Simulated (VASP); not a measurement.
# CdTe: elastic constants with PBEsol

The system is CdTe.

```
Cd Te
1.0
     0.00000    3.01973    3.01973
     3.01973    0.00000    3.01973
     3.01973    3.01973    0.00000
Cd Te
1 1
Direct
  0.00000 0.00000 0.00000
  0.75000 0.75000 0.75000
```

```
Program                   : VASP 6.6.1
Task                      : elastic constants
Functional                : PBEsol
Potentials or basis       : VASP PAW PBE potentials, release 64 (Cd, Te)
Cutoff                    : 600 eV
k mesh                    : 6 × 6 × 6
Occupations               : gaussian, width 0.01 eV
Spin                      : no spin polarisation
Dipole correction         : no
Ions in elastic constants : relaxed
Further INCAR settings    : ALGO = Normal; EDIFF = 1e-08; NBANDS = 16; IBRION = 6; POTIM = 0.015; NSW = 1; ISIF = 3
```

The elastic constants C11, C12, C44 are 108, 106, 6 GPa and the voigt bulk modulus is 107 GPa. The highest phonon frequency at Γ, LO-TO splitting left out is 204 cm⁻¹.

Phonon frequencies in cm⁻¹ (negative: imaginary):
| q point | frequencies |
| --- | --- |
| (0.000, 0.000, 0.000) | 0 0 0 204 204 204 |

Elastic tensor in Voigt notation (GPa, in the Cartesian axes of the cell as first typed):
```
108 106 106   0   0   0
106 108 106   0   0   0
106 106 108   0   0   0
  0   0   0   6   0   0
  0   0   0   0   6   0
  0   0   0   0   0   6
```

Clamped-ion elastic tensor (GPa):
```
108 106 106   0   0   0
106 108 106   0   0   0
106 106 108   0   0   0
  0   0   0  85   0   0
  0   0   0   0  85   0
  0   0   0   0   0  85
```

Wall time 13 min on 1 thread of Intel Xeon 8259CL, with other jobs on the host, peak memory 0.3 GiB.

On the elastic constants: the cell is under a pressure of 15.3 GPa, the mean of the first three numbers on the first "in kB" line of OUTCAR. By convention, VASP's IBRION = 6 tables give the curvature of the energy in logarithmic strain, while the moduli and stability follow from the slopes of stress against strain. In a stressed cell the two differ by the pressure in the nine constants of the upper-left block (C11, C12, …, C33). So 15.3 GPa was added to those nine, and the others, such as C44, are unchanged. That makes C11 108 GPa in place of 93, and the Voigt bulk modulus 107 GPa in place of 91.

Caveat: the cell is under stress, which shifts elastic constants; the PAW data sets were made with another functional, which shifts forces and pressure a little.
